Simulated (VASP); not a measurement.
Input of a VASP 6.6.1 run:

Contents of INCAR:

```
ALGO = Normal ; DIPOL = 0.5 0.5 0.500
EDIFF = 1E-6 ; ENCUT = 400
GGA = PE ; GGA_COMPAT = F
IDIPOL = 3 ; ISIF = 2
ISMEAR = 0 ; IVDW = 12
LASPH = T ; LCHARG = F
LDIPOL = T ; LREAL = F
LWAVE = F ; NBANDS = 16
NELM = 120 ; NELMDL = -8
PREC = Accurate ; SIGMA = 0.01
```

Contents of KPOINTS:

```
k-points
0
Gamma
  9 9 1
```

POSCAR

```
GaSb
1.0
    4.6100000000      0.0000000000      0.0000000000
   -2.3050000000      3.9923771114      0.0000000000
    0.0000000000      0.0000000000     28.0000000000
Ga Sb
1 1
Direct
    0.3333333333      0.6666666667      0.5053928571
    0.6666666667      0.3333333333      0.4946071429
```

Potentials or basis: VASP PAW PBE potentials, release 64 (Ga_d, Sb).

Command:

```sh
$ cat potpaw_PBE.64/Ga_d/POTCAR potpaw_PBE.64/Sb/POTCAR > POTCAR
$ mpirun -np 1 vasp_std > vasp.out
```

(1) Estimate the band gap on the k mesh.

(2) What does it give for the dispersion energy per atom?

Results:

(1) zero (bands 9 and 10 overlap by 0.82 eV).

(2) -0.123 eV.

Caveat: spin-orbit coupling is left out, which moves the levels of the heavy elements.

The PBE+D3(BJ) single point behind this (2 atoms in its input) took 2.8 min on one MPI rank of Intel Xeon 8481C. The host was shared with other jobs, which can slow a run.
